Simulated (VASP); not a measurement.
MgSn2N2:

```xyz
5
Lattice="2.6377 1.5229 4.6790 -2.6377 1.5229 4.6790 0.0000 -3.0458 4.6790" Properties=species:S:1:pos:R:3 pbc="T T T"
Mg    0.0000    0.0000    0.0000
Sn    0.0000    0.0000    4.5269
Sn    0.0000    0.0000    9.5101
N     0.0000    0.0000    2.2369
N     0.0000    0.0000   11.8002
```

The cell was generated, and may not be a known phase.

* Program: VASP 6.6.1
* Task: relaxation of cell and atoms
* Functional: PBE
* Potentials or basis: VASP PAW PBE potentials, release 64 (Mg, Sn_d, N)
* Cutoff: 600 eV
* k mesh: 6 × 6 × 6
* Occupations: gaussian, width 0.1 eV
* Spin: no spin polarisation

At the start: pressure -6.5 GPa; volume 22.55 Å³/atom.

Where does the relaxation end?

Over 44 steps the energy falls by 423.8 meV/atom and the volume is 26.50 Å³/atom (+17.5 %); space group R-3m (No. 166, to 0.1 Å) before and after.

The path:
```
step  energy change (eV)  largest force (eV/Å)  pressure (GPa)  volume (Å³)
   1              0.0000                2.0294           -6.51       112.77
   3             -1.2349                1.1551            3.48       101.79
   5             -1.4983                0.3024            3.33       106.55
   7             -1.7032                1.2560            1.34       119.47
   9             -1.9274                1.2704            1.63       147.11
  11             -1.9719                0.2555            0.38       145.89
  13             -1.9786                0.3016            0.54       149.39
  15             -1.9821                0.2336            0.01       150.98
  17             -1.9848                0.1139           -0.17       152.20
  19             -1.9898                0.3123            0.14       152.17
  21             -1.9910                0.4782            0.41       152.14
  23             -1.9919                0.4738            0.40       152.17
  25             -1.9961                0.4546            0.37       152.31
  27             -2.0097                0.3893            0.27       152.84
  29             -2.0264                0.3746           -0.33       153.81
  31             -2.0402                0.2724           -0.91       153.56
  33             -2.0646                0.2858           -0.80       149.78
  35             -2.0849                0.1743            0.35       132.37
  37             -2.1023                0.1095           -0.15       138.45
  39             -2.1063                0.2422           -0.66       137.89
  41             -2.1169                0.0678           -0.30       134.58
  43             -2.1182                0.1490           -0.14       133.07
  44             -2.1192                0.0362           -0.04       132.50
```

Final structure:
```cif
data_structure
_symmetry_space_group_name_H-M 'P 1'
_symmetry_Int_Tables_number 1
_cell_length_a 5.2591
_cell_length_b 5.2591
_cell_length_c 5.2591
_cell_angle_alpha 74.800
_cell_angle_beta 74.800
_cell_angle_gamma 74.800
_cell_volume 132.50
loop_
_atom_site_label
_atom_site_type_symbol
_atom_site_fract_x
_atom_site_fract_y
_atom_site_fract_z
_atom_site_occupancy
Mg1 Mg 0.00000 0.00000 0.00000 1
Sn1 Sn 0.34276 0.34276 0.34276 1
Sn2 Sn 0.65724 0.65724 0.65724 1
N1 N 0.17220 0.17220 0.17220 1
N2 N 0.82780 0.82780 0.82780 1
```

Caveat: the volume moved by over 15 % at a fixed basis, so the end points are rough.

Time and hardware: the PBE cell relaxation behind this (5 atoms in its input) took 36 min (wall time) on one MPI rank of Intel Xeon 6975P-C (Granite Rapids). The command was `mpirun -np 1 vasp_std > vasp.out`. The host was shared with other jobs, which can slow a run.
